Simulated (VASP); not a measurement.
# Fe (Im-3m) in VASP: notebook, part 3 of 3

VASP 6.6.1. The steps go on from the part before.

## Step 4: Elastic constants, PBE, collinear spin, ferromagnetic start

Input file INCAR:

```
SYSTEM = Fe
PREC = Accurate ; ENCUT = 600
EDIFF = 1E-8 ; ISMEAR = -1
SIGMA = 0.05 ; LREAL = .FALSE.
LASPH = .TRUE. ; NELM = 150
ALGO = Fast ; ISIF = 3
LWAVE = .FALSE. ; LCHARG = .FALSE.
ISPIN = 2 ; MAGMOM = 3
LORBIT = 11 ; LMAXMIX = 4
GGA = PE ; IBRION = 6
NFREE = 2 ; POTIM = 0.015
NSW = 1
```

Input file KPOINTS:

```
regular mesh
0
G
  10 10 10
  0 0 0
```

Input file POSCAR:

```
Fe
1.0
   -1.4430000000      1.4430000000      1.4430000000
    1.4430000000     -1.4430000000      1.4430000000
    1.4430000000      1.4430000000     -1.4430000000
Fe
1
Direct
    0.0000000000      0.0000000000      0.0000000000
```

Potentials or basis: VASP PAW PBE potentials, release 64 (Fe).

Launch:

```sh
cat potpaw_PBE.64/Fe/POTCAR > POTCAR
mpirun -np 1 vasp_std > vasp.out
```

OUTCAR:

```text
SYSTEM = Fe
   PREC = Accurate
   ENCUT = 600
   EDIFF = 1E-8
   ISMEAR = -1
   LREAL = .FALSE.
   LASPH = .TRUE.
   NELM = 150
   ISIF = 3
   ISPIN = 2
   LORBIT = 11
   GGA = PE
   IBRION = 6
   NFREE = 2
   POTIM = 0.015
   NSW = 1

 ion  position               nearest neighbor table
   1  0.000  0.000  0.000-

  LATTYP: Found a body centered cubic cell.
 ALAT       =     2.8860000000

  Lattice vectors:

 A1 = (  -1.4430000000,   1.4430000000,   1.4430000000)
 A2 = (   1.4430000000,  -1.4430000000,   1.4430000000)
 A3 = (   1.4430000000,   1.4430000000,  -1.4430000000)

Analysis of symmetry for initial positions (statically):
=====================================================================
 Subroutine PRICEL returns:
 Original cell was already a primitive cell.

 Routine SETGRP: Setting up the symmetry group for a
 body centered cubic supercell.

 Subroutine GETGRP returns: Found 48 space group operations
 (whereof 48 operations were pure point group operations)
 out of a pool of 48 trial point group operations.

The static configuration has the point symmetry O_h .

Analysis of symmetry for dynamics (positions and initial velocities):
=====================================================================
 Subroutine PRICEL returns:
 Original cell was already a primitive cell.

 Routine SETGRP: Setting up the symmetry group for a
 body centered cubic supercell.

 Subroutine GETGRP returns: Found 48 space group operations
 (whereof 48 operations were pure point group operations)
 out of a pool of 48 trial point group operations.

The dynamic configuration has the point symmetry O_h .

Analysis of structural, dynamic, and magnetic symmetry:
=====================================================================
 Subroutine PRICEL returns:
 Original cell was already a primitive cell.

 Routine SETGRP: Setting up the symmetry group for a
 body centered cubic supercell.

 Subroutine GETGRP returns: Found 48 space group operations
 (whereof 48 operations were pure point group operations)
 out of a pool of 48 trial point group operations.

The overall configuration has the point symmetry O_h .

 Subroutine INISYM returns: Found 48 space group operations
 (whereof 48 operations are pure point group operations),
 and found     1 'primitive' translations

----------------------------------------------------------------------------------------

                                     Primitive cell

  volume of cell :      12.0187

  direct lattice vectors                    reciprocal lattice vectors
    -1.443000000  1.443000000  1.443000000     0.000000000  0.346500347  0.346500347
     1.443000000 -1.443000000  1.443000000     0.346500347  0.000000000  0.346500347
     1.443000000  1.443000000 -1.443000000     0.346500347  0.346500347  0.000000000

  length of vectors
     2.499349315  2.499349315  2.499349315     0.490025489  0.490025489  0.490025489
[... 234 lines left out ...]

 number of electron       7.9999995 magnetization       2.1926305

------------------------ aborting loop because EDIFF is reached ----------------------------------------
[... 65 lines left out ...]
--------------------------------------- Ionic step       15  -------------------------------------------

 number of electron       7.9999997 magnetization       2.1855425

 Free energy of the ion-electron system (eV)
  ---------------------------------------------------
  ext. energy  EPLUGINS =         0.00000000
  ---------------------------------------------------
  free energy    TOTEN  =        -8.22492350 eV

  energy without entropy =       -8.21572512  energy(sigma->0) =       -8.22032431

 E-fermi :   5.2087     XC(G=0): -12.8028

 val. band max:        5.2087215570   @ k =  -0.1000   0.1000   0.1000
 cond. band min:       5.2221895428   @ k =  -0.4000   0.4000   0.1000
 fundamental gap:      0.0134679858
 Fermi energy:         5.2087440767

 spin component 1

 k-point     1 :       0.0000    0.0000    0.0000
  band No.  band energies     occupation
      1      -2.8215      1.00000
      2       3.0661      1.00000
      3       3.0661      1.00000
      4       3.0661      1.00000
      5       4.1529      1.00000
      6       4.1529      1.00000
      7      29.7579      0.00000
      8      29.7580      0.00000
      9      29.7581      0.00000
     10      34.4774      0.00000
[... 287 lines left out ...]
 k-point    24 :      -0.3000    0.3000    0.1000
  band No.  band energies     occupation
      1       0.2839      1.00000
      2       2.6172      1.00000
      3       2.8270      1.00000
      4       3.8832      1.00000
      5       4.5341      1.00000
      6       4.6490      0.99999
      7      18.4829      0.00000
      8      24.3422      0.00000
      9      24.5344      0.00000
     10      30.8025      0.00000

 [... further k-points ...]

 spin component 2

 k-point     1 :       0.0000    0.0000    0.0000
  band No.  band energies     occupation
      1      -2.7105      1.00000
      2       4.9811      0.98958
      3       4.9812      0.98955
      4       4.9812      0.98955
      5       6.9208      0.00000
      6       6.9210      0.00000
      7      29.4330      0.00000
      8      29.4330      0.00000
      9      29.4331      0.00000
     10      34.6111      0.00000
[... 327 lines left out ...]
  FREE ENERGIE OF THE ION-ELECTRON SYSTEM (eV)
  ---------------------------------------------------
  free  energy   TOTEN  =        -8.2249235034 eV

  energy  without entropy=       -8.2157251186  energy(sigma->0) =       -8.22032431

 INTERNAL STRAIN TENSORS FROM STRAINED CELLS
 ============================================

 INTERNAL STRAIN TENSOR FOR ION    1 for displacements in x,y,z  (eV/Angst):
          X           Y           Z          XY          YZ          ZX
  --------------------------------------------------------------------------------
  x    -0.00000    -0.00000    -0.00000    -0.00000     0.00000    -0.00000
  y     0.00000    -0.00000     0.00000     0.00000    -0.00000    -0.00000
  z     0.00000    -0.00000    -0.00000    -0.00000     0.00000    -0.00000

 INTERNAL STRAIN TENSORS FROM DISPLACED ATOMS
 ============================================

 INTERNAL STRAIN TENSOR FOR ION    1 for displacements in x,y,z  (eV/Angst):
          X           Y           Z          XY          YZ          ZX
  --------------------------------------------------------------------------------
  x     0.00000     0.00000     0.00000     0.00000     0.00000     0.00000
  y     0.00000     0.00000     0.00000     0.00000     0.00000     0.00000
  z     0.00000     0.00000     0.00000     0.00000     0.00000     0.00000

 Eigenvectors and eigenvalues of the dynamical matrix
 ----------------------------------------------------

   1 f  =    0.000000 THz     0.000000 2PiTHz    0.000000 cm-1     0.000000 meV
             X         Y         Z           dx          dy          dz
      0.000000  0.000000  0.000000     0.865426   -0.501036    0.000000

   2 f  =    0.000000 THz     0.000000 2PiTHz    0.000000 cm-1     0.000000 meV
             X         Y         Z           dx          dy          dz
      0.000000  0.000000  0.000000    -0.501036   -0.865426    0.000000

   3 f  =    0.000000 THz     0.000000 2PiTHz    0.000000 cm-1     0.000000 meV
             X         Y         Z           dx          dy          dz
      0.000000  0.000000  0.000000     0.000000    0.000000    1.000000

--------------------------------------------------------------------------------------------------------

 ELASTIC MODULI CONTR FROM IONIC RELAXATION (kBar)
 Direction    XX          YY          ZZ          XY          YZ          ZX
 --------------------------------------------------------------------------------
 XX           0.0000      0.0000      0.0000      0.0000      0.0000      0.0000
 YY           0.0000      0.0000      0.0000      0.0000      0.0000      0.0000
 ZZ           0.0000      0.0000      0.0000      0.0000      0.0000      0.0000
 XY           0.0000      0.0000      0.0000      0.0000      0.0000      0.0000
 YZ           0.0000      0.0000      0.0000      0.0000      0.0000      0.0000
 ZX           0.0000      0.0000      0.0000      0.0000      0.0000      0.0000
 --------------------------------------------------------------------------------

 TOTAL ELASTIC MODULI (kBar)
 Direction    XX          YY          ZZ          XY          YZ          ZX
 --------------------------------------------------------------------------------
 XX        2066.3944    985.9313    985.9313     -0.0000      0.0000     -0.0000
 YY         985.9313   2066.3944    985.9313      0.0000      0.0000     -0.0000
 ZZ         985.9313    985.9313   2066.3944      0.0000      0.0000     -0.0000
 XY          -0.0000      0.0000      0.0000    603.0239      0.0000      0.0000
 YZ           0.0000      0.0000      0.0000      0.0000    603.0239      0.0000
 ZX          -0.0000     -0.0000     -0.0000      0.0000      0.0000    603.0239
 --------------------------------------------------------------------------------

 total charge

# of ion       s       p       d       tot
------------------------------------------
    1        0.461   0.494   6.201   7.156

 magnetization (x)

# of ion       s       p       d       tot
------------------------------------------
    1       -0.016  -0.064   2.280   2.201
```

Run time: 9.3 min. Hardware: 1 thread of Intel Xeon Platinum 8488C (Sapphire Rapids), shared host; peak memory 0.26 GiB.

Results:

| Property | Result |
| --- | --- |
| Net moment | 2.19 μB per cell |
| Site moments | Fe +2.20 μB |
| Valence electrons inside the program's atomic spheres | Fe 7.16 |
| Elastic constants C11, C12, C44 | 196, 87, 60 GPa |
| Voigt bulk modulus | 123 GPa |

Elastic tensor in Voigt notation (GPa, in the Cartesian axes of the cell as first typed):
```
196  87  87   0   0   0
 87 196  87   0   0   0
 87  87 196   0   0   0
  0   0   0  60   0   0
  0   0   0   0  60   0
  0   0   0   0   0  60
```

Clamped-ion elastic tensor (GPa):
```
196  87  87   0   0   0
 87 196  87   0   0   0
 87  87 196   0   0   0
  0   0   0  60   0   0
  0   0   0   0  60   0
  0   0   0   0   0  60
```

On the elastic constants: the cell is under a tension of 11.1 GPa (a pressure of −11.1 GPa), the mean of the first three numbers on the first "in kB" line of OUTCAR. That line isn't among those quoted here. With IBRION = 6, VASP's tables follow a convention in which the nine constants of the upper-left block (C11, C12, …, C33) lack the cell's pressure, while stability, moduli and sound speeds follow from the slopes of stress against strain, which include it. So 11.1 GPa was taken from those nine, and the others, such as C44, are unchanged. That makes C11 196 GPa in place of 207, and the Voigt bulk modulus 123 GPa in place of 135. The table in the OUTCAR excerpt is as VASP printed it.

Caveat: the cell is under stress, which shifts elastic constants.

## Step 5: Single point, PBEsol+U, collinear spin, ferromagnetic start

Input file INCAR:

```
SYSTEM = Fe
  ALGO = Fast
  EDIFF = 1E-6
  ENCUT = 520
  GGA = PS
  ISIF = 2
  ISMEAR = -1
  ISPIN = 2
  LASPH = .TRUE.
  LCHARG = .TRUE.
  LDAU = .TRUE.
  LDAUJ = 0
  LDAUL = 2
  LDAUPRINT = 1
  LDAUTYPE = 2
  LDAUU = 2
  LELF = .TRUE.
  LMAXMIX = 4
  LORBIT = 11
  LREAL = .FALSE.
  LVHAR = .TRUE.
  LWAVE = .FALSE.
  MAGMOM = 3
  NBANDS = 14
  NELM = 150
  PREC = Accurate
  SIGMA = 0.05
```

Input file KPOINTS:

```
k-points
0
G
  13 13 13
  0 0 0
```

POSCAR is that of step 4.

Launch:

```sh
cat potpaw_PBE.64/Fe/POTCAR > POTCAR
mpirun -np 1 vasp_std > vasp.out
```

Wall time 27 s (1 thread of Intel Xeon Platinum 8488C (Sapphire Rapids), shared host); peak memory 0.14 GiB.

Results (log left out):

```yaml
Free_energy: -7.2519 eV
Pressure: -7.4 GPa
Net_moment: 2.66 μB per cell
Site_moments: Fe +2.71 μB
Valence_electrons_inside_the_program's_atomic_spheres: Fe 7.18
```

Levels at points of the mesh, in eV from the Fermi level:
Spin up:
```csv
k point,band 1,band 2,band 3,band 4,band 5,band 6,band 7,band 8,band 9,band 10
"(0.00, 0.00, 0.00)",-8.28,-3.20,-3.20,-3.20,-2.02,-2.02,24.33,24.33,24.33,28.37
```
Spin down:
| k point | band 1 | band 2 | band 3 | band 4 | band 5 | band 6 | band 7 | band 8 |
| --- | --- | --- | --- | --- | --- | --- | --- | --- |
| (0.00, 0.00, 0.00) | -8.08 | 0.24 | 0.24 | 0.24 | 2.37 | 2.37 | 24.05 | 24.05 |

Eigenvalues of the final occupation matrices:
```tsv
site	spin	trace	eigenvalues
site 1 d	1	4.54	0.90 0.90 0.90 0.92 0.92
site 1 d	2	1.71	0.24 0.24 0.41 0.41 0.41
```

Caveat: the PAW data sets were made with another functional, which shifts forces and pressure a little; the U is typed as a test and isn't derived for this compound.

## Step 6: Single point, revPBE+U, collinear spin, ferromagnetic start

This run uses another cell than the first one, of 13.46 Å³/atom, 1.120 times its volume.

Input file INCAR:

```
SYSTEM = Fe
  PREC = Accurate
  ENCUT = 520
  EDIFF = 1E-6
  ISMEAR = -1
  SIGMA = 0.15
  LREAL = .FALSE.
  LASPH = .TRUE.
  NELM = 150
  ALGO = Normal
  ISIF = 2
  LWAVE = .FALSE.
  LCHARG = .FALSE.
  ISPIN = 2
  MAGMOM = -0.81
  LORBIT = 11
  LMAXMIX = 4
  LDAU = .TRUE.
  LDAUTYPE = 2
  LDAUL = 2
  LDAUU = 4
  LDAUJ = 0
  LDAUPRINT = 1
  GGA = RE
  NBANDS = 14
```

Input file KPOINTS:

```
regular mesh
0
G
  13 13 13
  0 0 0
```

Input file POSCAR:

```
Fe
1.0
   -1.4986216162      1.4986216162      1.4986216162
    1.4986216162     -1.4986216162      1.4986216162
    1.4986216162      1.4986216162     -1.4986216162
Fe
1
Direct
    0.0000000000      0.0000000000      0.0000000000
```

Potentials or basis: VASP PAW PBE potentials, release 64 (Fe).

Launch:

```sh
cat potpaw_PBE.64/Fe/POTCAR > POTCAR
mpirun -np 1 vasp_std > vasp.out
```

OUTCAR:

```text
SYSTEM = Fe
   PREC = Accurate
   ENCUT = 520
   EDIFF = 1E-6
   ISMEAR = -1
   LREAL = .FALSE.
   LASPH = .TRUE.
   NELM = 150
   ISIF = 2
   ISPIN = 2
   LORBIT = 11
   GGA = RE

 ion  position               nearest neighbor table
   1  0.000  0.000  0.000-

  LATTYP: Found a body centered cubic cell.
 ALAT       =     2.9972432324

  Lattice vectors:

 A1 = (  -1.4986216162,   1.4986216162,   1.4986216162)
 A2 = (   1.4986216162,  -1.4986216162,   1.4986216162)
 A3 = (   1.4986216162,   1.4986216162,  -1.4986216162)

Analysis of symmetry for initial positions (statically):
=====================================================================
 Subroutine PRICEL returns:
 Original cell was already a primitive cell.

 Routine SETGRP: Setting up the symmetry group for a
 body centered cubic supercell.

 Subroutine GETGRP returns: Found 48 space group operations
 (whereof 48 operations were pure point group operations)
 out of a pool of 48 trial point group operations.

The static configuration has the point symmetry O_h .

Analysis of symmetry for dynamics (positions and initial velocities):
=====================================================================
[... 221 lines left out ...]
      5       7.7653      0.00000
      6       7.7655      0.00000
      7      27.1437      0.00000
      8      27.1437      0.00000
      9      27.1437      0.00000
     10      32.4451      0.00000
     11      32.4451      0.00000
     12      34.1413      0.00000
[... 793 lines left out ...]
      3       0.5215      1.00000
      4       1.1296      1.00000
      5       1.2239      1.00000
      6       2.6238      1.00000
      7      15.5091      0.00000
      8      19.5129      0.00000
      9      20.9133      0.00000
     10      28.1290      0.00000
     11      30.7265      0.00000
     12      33.8367      0.00000
     13      34.9654      0.00000
     14      37.7322      0.00000

 [... further k-points ...]
[... 5 lines left out ...]
  --------------------------------------------------------------------------------------
  -------------------------------------------------------------------------------------
  Total       -0.0962009     -0.0962009     -0.0962009     -0.0000000     -0.0000000      0.0000000
  in kB      -11.4486320    -11.4486320    -11.4486320     -0.0000000     -0.0000000      0.0000000
  external PRESSURE =     -11.4486320 kB  Pullay stress =       0.0000000 kB

 VOLUME and BASIS-vectors are now :
 -----------------------------------------------------------------------------
  energy-cutoff  :      520.00
  volume of cell :       13.46
      direct lattice vectors                 reciprocal lattice vectors
    -1.498621616  1.498621616  1.498621616     0.000000000  0.333639923  0.333639923
     1.498621616 -1.498621616  1.498621616     0.333639923  0.000000000  0.333639923
     1.498621616  1.498621616 -1.498621616     0.333639923  0.333639923  0.000000000

 POSITION                                       TOTAL-FORCE (eV/Angst)
 -----------------------------------------------------------------------------------
      0.00000      0.00000      0.00000         0.000000      0.000000     -0.000000
 -----------------------------------------------------------------------------------
    total drift:                                0.000000     -0.000000      0.000000

  FREE ENERGIE OF THE ION-ELECTRON SYSTEM (eV)
  ---------------------------------------------------
  free  energy   TOTEN  =        -4.9592975772 eV

  energy  without entropy=       -4.8767010111  energy(sigma->0) =       -4.91799929

 total charge

# of ion       s       p       d       tot
------------------------------------------
    1        0.440   0.445   6.099   6.984

 magnetization (x)

# of ion       s       p       d       tot
------------------------------------------
    1        0.021   0.106  -3.246  -3.120
```

stdout:

```text
POSCAR found type information on POSCAR Fe
 POSCAR found :  1 types and       1 ions
 scaLAPACK will be used
 -----------------------------------------------------------------------------
|                                                                             |
|                                                                             |
|     You enforced a specific xc type in the INCAR file but a different       |
|     I HOPE YOU KNOW WHAT YOU ARE DOING!                                     |
|                                                                             |
 -----------------------------------------------------------------------------

 LDA part: xc-table for (Slater+PW92), standard interpolation
 POSCAR, INCAR and KPOINTS ok, starting setup
 FFT: planning ... GRIDC
 FFT: planning ... GRID_SOFT
 FFT: planning ... GRID
 WAVECAR not read
 entering main loop
```

It took 20 s on 1 thread of Intel Xeon Platinum 8488C (Sapphire Rapids), shared host; peak memory 0.14 GiB.

Results:

```yaml
Free_energy: -4.9593 eV
Pressure: -1.1 GPa
Net_moment: -2.98 μB per cell
Site_moments: Fe -3.12 μB
Valence_electrons_inside_the_program's_atomic_spheres: Fe 6.98
```

Eigenvalues of the final occupation matrices:
| site | spin | trace | eigenvalues |
| --- | --- | --- | --- |
| site 1 d | 1 | 1.44 | 0.17 0.17 0.36 0.36 0.36 |
| site 1 d | 2 | 4.68 | 0.93 0.93 0.93 0.94 0.94 |

Caveat: the PAW data sets were made with another functional, which shifts forces and pressure a little; the U is typed as a test and isn't derived for this compound.

## Step 7: The runs side by side

```csv
task,level,potentials or basis,U,cell,k mesh,cutoff (eV),smearing,k mesh for the DOS,occupations for the DOS,ions in elastic constants,gap on the mesh (eV),pressure (GPa),moment (μB)
single point,PBEsol+D4+U,"VASP PAW PBE potentials, release 64 (Fe)",Fe d U = 6.0 eV,"a = 2.499 Å, angles 109.5°, 1 atom",13 × 13 × 13,520,fermi-dirac 0.1 eV,-,-,-,none,5.3,3.00
density of states,LDA+U,"VASP PAW LDA potentials, release 64 (Fe)",Fe d U = 2.0 eV,"a = 2.395 Å, angles 109.5°, 1 atom",13 × 13 × 13,520,fermi-dirac 0.05 eV,20 × 20 × 20,tetrahedron,-,-,-,2.48
elastic constants,PBE,"VASP PAW PBE potentials, release 64 (Fe)",-,"a = 2.499 Å, angles 109.5°, 1 atom",10 × 10 × 10,600,fermi-dirac 0.05 eV,-,-,relaxed,-,-,2.19
single point,PBEsol+U,"VASP PAW PBE potentials, release 64 (Fe)",Fe d U = 2.0 eV,"a = 2.499 Å, angles 109.5°, 1 atom",13 × 13 × 13,520,fermi-dirac 0.05 eV,-,-,-,none,-7.4,2.66
single point,revPBE+U,"VASP PAW PBE potentials, release 64 (Fe)",Fe d U = 4.0 eV,"a = 2.596 Å, angles 109.5°, 1 atom",13 × 13 × 13,520,fermi-dirac 0.15 eV,-,-,-,none,-1.1,2.98
```

Alike in all rows: spin collinear, ferromagnetic start.

Caveats: the U is typed as a test and isn't derived for this compound (some runs); the PAW data sets were made with another functional, which shifts forces and pressure a little (some runs); pairwise dispersion overbinds metals, which lowers pressure and volume (some runs); the cell is under stress, which shifts elastic constants (some runs).

Total energies depend on the potentials used, so only differences within one code and one set of settings carry meaning.
